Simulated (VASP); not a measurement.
# Ta (Im-3m) in VASP: relaxation of cell and atoms with LDA

Aim: the relaxation of cell and atoms of Ta with LDA.

All numbers are computed with VASP 6.6.1; they aren't measurements. Logs are shortened: lines on timing, memory, paths and dates and some standing lists are left out, and cuts for length are marked.

## 1. The cell of the first run

The structure is cubic, space group Im-3m (No. 229). Conventional cell: a = 3.303 Å, b = 3.303 Å, c = 3.303 Å, α = 90.00°, β = 90.00°, γ = 90.00°. Within 3.8 Å of Ta (site symmetry m-3m) lie 14 Ta at 2.86 to 3.30 Å.

## 2. Relaxation of cell and atoms, LDA

The input, INCAR:

```
SYSTEM = Ta
ALGO = Normal ; EDIFF = 1E-7
EDIFFG = -0.002 ; ENCUT = 500
GGA_COMPAT = .False. ; IBRION = 2
ISIF = 3 ; ISMEAR = 0
LASPH = .True. ; LCHARG = .False.
LREAL = .False. ; LWAVE = .False.
NELM = 120 ; NELMIN = 4
NSW = 80 ; PREC = Accurate
SIGMA = 0.2
```

The input, KPOINTS:

```
k-points
0
Gamma
  18 18 18
  0 0 0
```

The input, POSCAR:

```
Ta
1.0
   -1.6512800000      1.6512800000      1.6512800000
    1.6512800000     -1.6512800000      1.6512800000
    1.6512800000      1.6512800000     -1.6512800000
Ta
1
Direct
    0.0000000000      0.0000000000      0.0000000000
```

Potentials or basis: VASP PAW LDA potentials, release 64 (Ta_pv).

Launch:

```console
cat potpaw_LDA.64/Ta_pv/POTCAR > POTCAR
mpirun -np 1 vasp_std > vasp.out
```

OUTCAR:

```text
SYSTEM = Ta
   EDIFF = 1E-7
   EDIFFG = -0.002
   ENCUT = 500
   IBRION = 2
   ISIF = 3
   ISMEAR = 0
   LASPH = .True.
   LREAL = .False.
   NELM = 120
   NELMIN = 4
   NSW = 80
   PREC = Accurate

 ion  position               nearest neighbor table
   1  0.000  0.000  0.000-

  LATTYP: Found a body centered cubic cell.
 ALAT       =     3.3025600000

  Lattice vectors:

 A1 = (  -1.6512800000,   1.6512800000,   1.6512800000)
 A2 = (   1.6512800000,  -1.6512800000,   1.6512800000)
 A3 = (   1.6512800000,   1.6512800000,  -1.6512800000)

Analysis of symmetry for initial positions (statically):
=====================================================================
 Subroutine PRICEL returns:
 Original cell was already a primitive cell.

 Routine SETGRP: Setting up the symmetry group for a
 body centered cubic supercell.

 Subroutine GETGRP returns: Found 48 space group operations
 (whereof 48 operations were pure point group operations)
 out of a pool of 48 trial point group operations.

The static configuration has the point symmetry O_h .

Analysis of symmetry for dynamics (positions and initial velocities):
=====================================================================
 Subroutine PRICEL returns:
 Original cell was already a primitive cell.

 Routine SETGRP: Setting up the symmetry group for a
 body centered cubic supercell.

 Subroutine GETGRP returns: Found 48 space group operations
 (whereof 48 operations were pure point group operations)
 out of a pool of 48 trial point group operations.

The dynamic configuration has the point symmetry O_h .

 Subroutine INISYM returns: Found 48 space group operations
 (whereof 48 operations are pure point group operations),
 and found     1 'primitive' translations

----------------------------------------------------------------------------------------

                                     Primitive cell

  volume of cell :      18.0104

  direct lattice vectors                    reciprocal lattice vectors
    -1.651280000  1.651280000  1.651280000     0.000000000  0.302795407  0.302795407
     1.651280000 -1.651280000  1.651280000     0.302795407  0.000000000  0.302795407
     1.651280000  1.651280000 -1.651280000     0.302795407  0.302795407  0.000000000

  length of vectors
     2.860100858  2.860100858  2.860100858     0.428217371  0.428217371  0.428217371

  position of ions in fractional coordinates (direct lattice)
     0.000000000  0.000000000  0.000000000

  ion indices of the primitive-cell ions
   primitive index   ion index
                 1           1

----------------------------------------------------------------------------------------

 KPOINTS: k-points

Automatic generation of k-mesh.
 Grid dimensions read from file:
 generate k-points for:   18   18   18

 Generating k-lattice:

  Cartesian coordinates                     Fractional coordinates (reciprocal lattice)
     0.000000000  0.016821967  0.016821967     0.055555556  0.000000000  0.000000000
     0.016821967  0.000000000  0.016821967     0.000000000  0.055555556  0.000000000
     0.016821967  0.016821967  0.000000000     0.000000000  0.000000000  0.055555556

  Length of vectors
     0.023789854  0.023789854  0.023789854

  Shift w.r.t. Gamma in fractional coordinates (k-lattice)
     0.000000000  0.000000000  0.000000000

 Subroutine IBZKPT returns following result:
 ===========================================

 Found    195 irreducible k-points:

 Following reciprocal coordinates:
            Coordinates               Weight
  0.000000  0.000000  0.000000      1.000000
  0.055556  0.000000  0.000000     12.000000
  0.111111  0.000000  0.000000     12.000000
  0.166667  0.000000  0.000000     12.000000
  0.222222  0.000000  0.000000     12.000000
  0.277778  0.000000  0.000000     12.000000
[... 16 lines left out ...]
  0.333333  0.111111  0.000000     48.000000
  0.388889  0.111111  0.000000     48.000000
 [... further k-points ...]
   k-points           NKPTS =    195   k-points in BZ     NKDIM =    195   number of bands    NBANDS=      9
   number of dos      NEDOS =    301   number of ions     NIONS =      1
   total plane-waves  NPLWV =  13824
   dimension x,y,z NGX =    24 NGY =   24 NGZ =   24
   dimension x,y,z NGXF=    48 NGYF=   48 NGZF=   48
   ions per type =               1
   NGX,Y,Z   is equivalent  to a cutoff of  13.95, 13.95, 13.95 a.u.
   NGXF,Y,Z  is equivalent  to a cutoff of  27.90, 27.90, 27.90 a.u.
 SYSTEM =  Ta
   PREC   = accura    normal or accurate (medium, high low for compatibility)
   ISTART =      0    job   : 0-new  1-cont  2-samecut
   ICHARG =      2    charge: 1-file 2-atom 10-const
   ISPIN  =      1    spin polarized calculation?
   LNONCOLLINEAR =      F non collinear calculations
   LSORBIT =      F    spin-orbit coupling
   LASPH  =      T    aspherical Exc in radial PAW
   ENCUT  =  500.0 eV  36.75 Ry    6.06 a.u.   5.21  5.21  5.21*2*pi/ulx,y,z
   NELM   =    120;   NELMIN=  4; NELMDL= -5     # of ELM steps
   EDIFF  = 0.1E-06   stopping-criterion for ELM
   LREAL  =      F    real-space projection
   EDIFFG = -.2E-02   stopping-criterion for IOM
   NSW    =     80    number of steps for IOM
   IBRION =      2    ionic relax: 0-MD 1-quasi-New 2-CG
   NFREE  =      1    steps in history (QN), initial steepest desc. (CG)
   ISIF   =      3    stress and relaxation
   ISYM   =      2    0-nonsym 1-usesym 2-fastsym
   POTIM  = 0.5000    time-step for ionic-motion
   TEBEG  =    0.0;   TEEND  =   0.0 temperature during run
   PSTRESS=    0.0 pullay stress
   NELECT =      11.0000    total number of electrons
   NUPDOWN=      -1.0000    fix difference up-down
   EMIN   =  10.00;   EMAX   =-10.00  energy-range for DOS
   EFERMI =   0.00;   METHOD = LEGACY
   ISMEAR =     0;   SIGMA  =   0.20  broadening in eV -4-tet -1-fermi 0-gaus
   EFERMI_NEDOS =   21; number of points for ismear=-14 and -15
   IALGO  =     38    algorithm
   IMIX   =      4    mixing-type and parameters
     AMIX     =   0.40;   BMIX     =  1.00
     AMIX_MAG =   1.60;   BMIX_MAG =  1.00
  volume/ion in A,a.u.               =      18.01       121.54
  Fermi-wavevector in a.u.,A,eV,Ry     =   1.388988  2.624806 26.249534  1.929286
  Thomas-Fermi vector in A             =   2.513061
   LORBIT       =      0    0 simple, 1 ext, 2 COOP (PROOUT), +10 PAW based schemes
   GGA     = CA    functional components
   LHFCALC =     F    Hartree Fock is set to
   AEXX    =    0.0000 exact exchange contribution
   IVDW    =     0    specifies the selected vdW correction
   LEPSILON=     F    determine dielectric tensor
   LRPA    =     F    only Hartree local field effects (RPA)
 conjugate gradient relaxation of ions
 non-spin polarized calculation
 Gauss-broadening in eV      SIGMA  =   0.20
  energy-cutoff  :      500.00
  volume of cell :       18.01
 maximum number of plane-waves:       470
 NGX is ok and might be reduce to    24

--------------------------------------- Ionic step        1  -------------------------------------------

 number of electron      11.0000002 magnetization

 Free energy of the ion-electron system (eV)
  ---------------------------------------------------
  ext. energy  EPLUGINS =         0.00000000
  ---------------------------------------------------
  free energy    TOTEN  =       -12.82236403 eV

  energy without entropy =      -12.79666773  energy(sigma->0) =      -12.80951588

------------------------ aborting loop because EDIFF is reached ----------------------------------------

  FORCE on cell =-STRESS in cart. coord.  units (eV):
  Direction    XX          YY          ZZ          XY          YZ          ZX
  --------------------------------------------------------------------------------------
  -------------------------------------------------------------------------------------
  Total       -0.9390806     -0.9390806     -0.9390806      0.0000000      0.0000000      0.0000000
  in kB      -83.5393882    -83.5393882    -83.5393882      0.0000000      0.0000000      0.0000000
  external PRESSURE =     -83.5393882 kB  Pullay stress =       0.0000000 kB
[... 195 lines left out ...]
  energy  without entropy=      -12.8178260958  energy(sigma->0) =      -12.82991741

--------------------------------------- Ionic step        7  -------------------------------------------

 number of electron      11.0000000 magnetization

 Free energy of the ion-electron system (eV)
  ---------------------------------------------------
  ext. energy  EPLUGINS =         0.00000000
  ---------------------------------------------------
  free energy    TOTEN  =       -12.84202945 eV

  energy without entropy =      -12.81788914  energy(sigma->0) =      -12.82995929

 E-fermi :   5.7536     XC(G=0): -13.0071

 val. band max:        5.7471421524   @ k =  -0.3333   0.3333   0.1667
 cond. band min:       5.7578262811   @ k =  -0.2222   0.2222   0.1667
 fundamental gap:      0.0106841286
 Fermi energy:         5.7535984111

 k-point     1 :       0.0000    0.0000    0.0000
  band No.  band energies     occupation
      1     -26.9858      2.00000
      2     -26.9858      2.00000
      3     -26.9858      2.00000
      4      -2.2488      2.00000
      5       6.4170      0.00000
      6       6.4170      0.00000
      7       6.4170      0.00000
      8       9.8248      0.00000
      9       9.8248      0.00000
[... 265 lines left out ...]
 k-point    24 :       0.3889    0.1111    0.0000
  band No.  band energies     occupation
      1     -28.2702      2.00000
      2     -27.4635      2.00000
      3     -27.0563      2.00000
      4       1.6170      2.00000
      5       4.1774      2.00000
      6       6.6252      0.00000
      7       9.5970      0.00000
      8      10.9651      0.00000
      9      14.0275      0.00000

 [... further k-points ...]

------------------------ aborting loop because EDIFF is reached ----------------------------------------

  FORCE on cell =-STRESS in cart. coord.  units (eV):
  Direction    XX          YY          ZZ          XY          YZ          ZX
  --------------------------------------------------------------------------------------
  -------------------------------------------------------------------------------------
  Total       -0.0001179     -0.0001179     -0.0001179      0.0000000      0.0000000     -0.0000000
  in kB       -0.0109325     -0.0109325     -0.0109325      0.0000000      0.0000000     -0.0000000
  external PRESSURE =      -0.0109325 kB  Pullay stress =       0.0000000 kB
[... 16 lines left out ...]
  FREE ENERGIE OF THE ION-ELECTRON SYSTEM (eV)
  ---------------------------------------------------
  free  energy   TOTEN  =       -12.8420294457 eV

  energy  without entropy=      -12.8178891371  energy(sigma->0) =      -12.82995929

 reached required accuracy - stopping structural energy minimisation
```

Run time: 85 s. Hardware: 1 thread of Intel Xeon (Emerald Rapids), shared host; peak memory 0.17 GiB.

Results:

| Property | Result |
| --- | --- |
| Free energy | -12.8420 eV |
| Relaxed volume | 17.28 Å³/atom |
| Relaxed cell | a = 2.821 Å, b = 2.821 Å, c = 2.821 Å, α = 109.47°, β = 109.47°, γ = 109.47° |
| Space group after relaxing (to 0.1 Å) | Im-3m (No. 229) |
| Energy gained by relaxing | 19.7 meV/atom |
| Ionic steps | 7 |
| Pressure after relaxing | 0.0 GPa |
| Band gap on the k mesh | zero (an odd number of electrons rules out a gap without spin polarisation) |

The path:
```tsv
step	energy change (eV)	largest force (eV/Å)	pressure (GPa)	volume (Å³)
1	0.0000	0.0000	-8.35	18.01
2	0.1007	0.0000	25.94	15.67
3	-0.0196	0.0000	-0.34	17.31
4	-0.0197	0.0000	-0.03	17.28
5	-0.0197	0.0000	0.15	17.27
6	-0.0196	0.0000	-0.29	17.30
7	-0.0197	0.0000	0.00	17.28
```

Final structure:
```
Ta
1.0
    -1.62869    1.62869    1.62869
     1.62869   -1.62869    1.62869
     1.62869    1.62869   -1.62869
Ta
1
Direct
  0.00000 0.00000 0.00000
```

Levels at points of the mesh, in eV from the Fermi level:
```csv
k point,band 3,band 4,band 5,band 6,band 7,band 8,band 9
"(0.00, 0.00, 0.00)",-32.74,-8.00,0.66,0.66,0.66,4.07,4.07
"(0.50, 0.00, 0.00)",-32.75,-4.57,-1.72,1.94,3.98,5.04,8.16
"(0.50, 0.50, 0.50)",-33.69,-4.08,-4.08,7.12,7.12,7.12,9.13
```

Caveat: spin-orbit coupling is left out, which moves the levels of the heavy elements. Zero-point motion and thermal expansion aren't in these numbers.
